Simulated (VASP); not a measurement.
A run of VASP 6.6.1 is set up as follows.

INCAR

```
SYSTEM = TePb
PREC = Accurate
ENCUT = 500
EDIFF = 1E-7
ISMEAR = 0
SIGMA = 0.02
LREAL = .False.
LASPH = .True.
NELM = 120
ALGO = Normal
ISIF = 3
LWAVE = .False.
LCHARG = .False.
GGA = CA
IBRION = 2
NSW = 100
EDIFFG = -0.002
GGA_COMPAT = .False.
NELMIN = 4
```

The input KPOINTS:

```
Automatic mesh
0
Gamma
  8 8 8
  0 0 0
```

Contents of POSCAR:

```
TePb
1.0
    0.0000000000      3.2708968100      3.2708968100
    3.2708968100      0.0000000000      3.2708968100
    3.2708968100      3.2708968100      0.0000000000
Te Pb
1 1
Direct
    0.0000000000      0.0000000000      0.0000000000
    0.5000000000      0.5000000000      0.5000000000
```

Potentials or basis: VASP PAW LDA potentials, release 64 (Te, Pb_d).

Command:

```bash
$ cat potpaw_LDA.64/Te/POTCAR potpaw_LDA.64/Pb_d/POTCAR > POTCAR
$ mpirun -np 1 vasp_std > vasp.out
```

Question: Predict the space group after relaxing (to 0.1 Å).

Answer: Fm-3m (No. 225).

Question: Predict the band gap on the k mesh.

Answer: 0.56 eV.

The path:
| step | energy change (eV) | largest force (eV/Å) | pressure (GPa) | volume (Å³) |
| --- | --- | --- | --- | --- |
| 1 | 0.0000 | 0.0000 | -3.04 | 69.99 |
| 2 | -0.0439 | 0.0000 | 1.27 | 63.48 |
| 3 | -0.0500 | 0.0000 | 0.00 | 65.05 |

Caveat: spin-orbit coupling is left out, which moves the levels of the heavy elements. A k mesh can miss the band edges.

The LDA cell relaxation behind this (2 atoms in its input) took 31 s (wall time) on one MPI rank of Intel Xeon 8481C. The host was shared, so the time is rough.
